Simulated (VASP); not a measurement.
Input of a VASP 6.6.1 run:

The input INCAR:

```
PREC = Accurate
ENCUT = 520
EDIFF = 1E-7
ISMEAR = -1
SIGMA = 0.05
LREAL = F
LASPH = T
NELM = 150
ALGO = Normal
ISIF = 2
LWAVE = F
LCHARG = T
ISPIN = 2
MAGMOM = 0 0 3 3 0 0 0 0 0
LORBIT = 11
LMAXMIX = 4
GGA = RE
LELF = T
LVHAR = T
NBANDS = 47
```

Contents of KPOINTS:

```
Automatic mesh
0
Gamma
  4 4 3
```

The input POSCAR:

```
CsLiCr2Te2S3
1.0
    3.5315006576     -5.2058218728     -0.0016273427
    3.5315006576      5.2058218728     -0.0016273427
   -3.0189545130      0.0000000000      7.8770530673
Cs Li Cr Te S
1 1 2 2 3
Direct
    0.0911107494      0.0911107494      0.0200379697
    0.5871730014      0.5871730014      0.5529774796
    0.0607407024      0.4709188276      0.5570745377
    0.4709188276      0.0607407024      0.5570745377
    0.5649956300      0.8712810027      0.3023734053
    0.8712810027      0.5649956300      0.3023734053
    0.8113295174      0.3900719356      0.7192451185
    0.3900719356      0.8113295174      0.7192451185
    0.2198286334      0.2198286334      0.4786384279
```

Potentials or basis: VASP PAW PBE potentials, release 64 (Cs_sv, Li_sv, Cr_pv, Te, S).

Run with:

```console
$ cat potpaw_PBE.64/Cs_sv/POTCAR potpaw_PBE.64/Li_sv/POTCAR potpaw_PBE.64/Cr_pv/POTCAR potpaw_PBE.64/Te/POTCAR potpaw_PBE.64/S/POTCAR > POTCAR
$ mpirun -np 1 vasp_std > vasp.out
```

**Question.** Predict the site moments.

**Answer.** Cs -0.00; Li +0.00; Cr +2.39; Te -0.23; S -0.10 μB.

**Question.** What does it give for the largest force?

**Answer.** 0.010 eV/Å.

**Question.** Estimate the net moment.

**Answer.** 4.03 μB per cell.

**Question.** Predict the band gap on the k mesh.

**Answer.** Zero (filled and empty bands overlap).

Forces in eV/Å, atoms in the order of the input:
```
Cs   0.000  0.000 -0.004
Li  -0.002  0.000  0.002
Cr   0.003 -0.001  0.000
Cr   0.003  0.001  0.000
Te   0.000 -0.009  0.002
Te   0.000  0.009  0.002
S   -0.001  0.002 -0.004
S   -0.001 -0.002 -0.004
S   -0.002  0.000  0.005
```

Caveat: the PAW data sets were made with another functional, which shifts forces and pressure a little; spin-orbit coupling is left out, which moves the levels of the heavy elements; the run started ferromagnetic, and an antiferromagnetic order may lie lower in energy. With open d or f shells a metallic result of revPBE can be an artefact of self-interaction; +U or a hybrid may open a gap.

A run of the revPBE single point behind this (9 atoms in its input) took 13 min on one MPI rank of Intel Xeon (Emerald Rapids). The host was shared with other jobs.
